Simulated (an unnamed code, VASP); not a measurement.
## One calculation of TiO2, two programs

POSCAR

```
TiO2
1.0
    6.2157380042     -1.9038454043      0.0051711593
    6.2157380042      1.9038454043      0.0051711593
   -1.9429449850      0.0000000000      6.1813055768
Ti O
4 8
Direct
    0.8019085192      0.8019085192      0.7124652655
    0.0998554402      0.0998554402      0.7056776176
    0.1980914808      0.1980914808      0.2875347345
    0.9001445598      0.9001445598      0.2943223824
    0.0574056277      0.0574056277      0.3671314941
    0.6388244856      0.6388244856      0.7032634217
    0.1360160763      0.1360160763      0.0047310455
    0.9425943723      0.9425943723      0.6328685059
    0.7376299241      0.7376299241      0.3485989394
    0.8639839237      0.8639839237      0.9952689545
    0.2623700759      0.2623700759      0.6514010606
    0.3611755144      0.3611755144      0.2967365783
```

File INCAR.step1:

```
PREC = Accurate
ENCUT = 520
ISMEAR = 0
SIGMA = 0.02
LREAL = False
LASPH = True
NELM = 100
NBANDS = 60
GGA = PE
ALGO = Normal
EDIFF = 1E-4
LWAVE = True
LCHARG = False
```

File INCAR.step2:

```
PREC = Accurate
ENCUT = 520
EDIFF = 1E-6
ISMEAR = 0
SIGMA = 0.02
LREAL = False
LASPH = True
NELM = 100
ALGO = Normal
ISIF = 2
LWAVE = False
LCHARG = True
METAGGA = R2SCAN
LMIXTAU = True
LELF = True
LVHAR = True
NBANDS = 60
ISTART = 1
```

The input KPOINTS:

```
regular mesh
0
Gamma
  6 6 4
```

Input for the unnamed code:

```yaml
crystal:
  lattice:
    - [6.2157380042, -1.9038454043, 0.0051711593]
    - [6.2157380042, 1.9038454043, 0.0051711593]
    - [-1.942944985, 0.0, 6.1813055768]
  atoms:
    - { symbol: Ti, position: [0.8019085192, 0.8019085192, 0.7124652655] }
    - { symbol: Ti, position: [0.0998554402, 0.0998554402, 0.7056776176] }
    - { symbol: Ti, position: [0.1980914808, 0.1980914808, 0.2875347345] }
    - { symbol: Ti, position: [0.9001445598, 0.9001445598, 0.2943223824] }
    - { symbol: O, position: [0.0574056277, 0.0574056277, 0.3671314941] }
    - { symbol: O, position: [0.6388244856, 0.6388244856, 0.7032634217] }
    - { symbol: O, position: [0.1360160763, 0.1360160763, 0.0047310455] }
    - { symbol: O, position: [0.9425943723, 0.9425943723, 0.6328685059] }
    - { symbol: O, position: [0.7376299241, 0.7376299241, 0.3485989394] }
    - { symbol: O, position: [0.8639839237, 0.8639839237, 0.9952689545] }
    - { symbol: O, position: [0.2623700759, 0.2623700759, 0.6514010606] }
    - { symbol: O, position: [0.3611755144, 0.3611755144, 0.2967365783] }
basis:
  ecutwfc: 500
kpoints:
  mp_grid: { grid: [6, 6, 4] }
  band_path: { path: [VBM, CBM], npoints: 2 }
hamiltonian:
  xc: r2scan
scf:
  occupations: { method: gaussian, width: 0.02 }
output:
  forces: true
  stress: true
  eigenvalues: true
checkpoint:
  read: start.run
  write: ck
  compress: false
  write_wavefunctions: false
  write_every: 100000
```

Alike in both runs: task single point; functional r2SCAN; k mesh 6 × 6 × 4; occupations gaussian, width 0.02 eV; no spin polarisation.

|  | VASP | unnamed code |
| --- | --- | --- |
| version | VASP 6.6.1 | unnamed code |
| potentials or method | VASP PAW PBE potentials, release 64 (Ti_sv, O) | scalar-relativistic, plane waves, PAW |
| plane-wave cutoff (eV) | 520 | 500 |
| valence electrons in the cell | 96 | 96 |

The unnamed code gave:

| Item | Value |
| --- | --- |
| gap on the k mesh at the Fermi level (eV) | 3.12 |
| least direct gap on the mesh (eV) | 3.28 |
| pressure (GPa) | -4.6 |
| traceless stress, the component that is largest in VASP (GPa) | 4.59 |
| rms of the force components (eV/Å) | 0.000 |

Question: Estimate VASP's values.

Answer: gap on the k mesh at the Fermi level (eV): 3.14; least direct gap on the mesh (eV): 3.30; pressure (GPa): -3.5; traceless stress, the component that is largest in VASP (GPa): 4.73; rms of the force components (eV/Å): 0.047.

VASP's potentials were made for PBE, not for r2SCAN. Atom by atom the forces differ by 0.048 eV/Å (rms over components).

Time and hardware:

- unnamed code: 62 s of wall time on 2 threads of an Intel Xeon Platinum 8488C (Sapphire Rapids), started by `dft run input.yaml --threads 2 --pin off --max-ram 5120MiB --backend cpu --events-out ev --progress --plain --runs-dir out`.

Each time is that of a single run on a shared host, so it is rough. A time includes anything else that the run computed. The unnamed code was a development build.
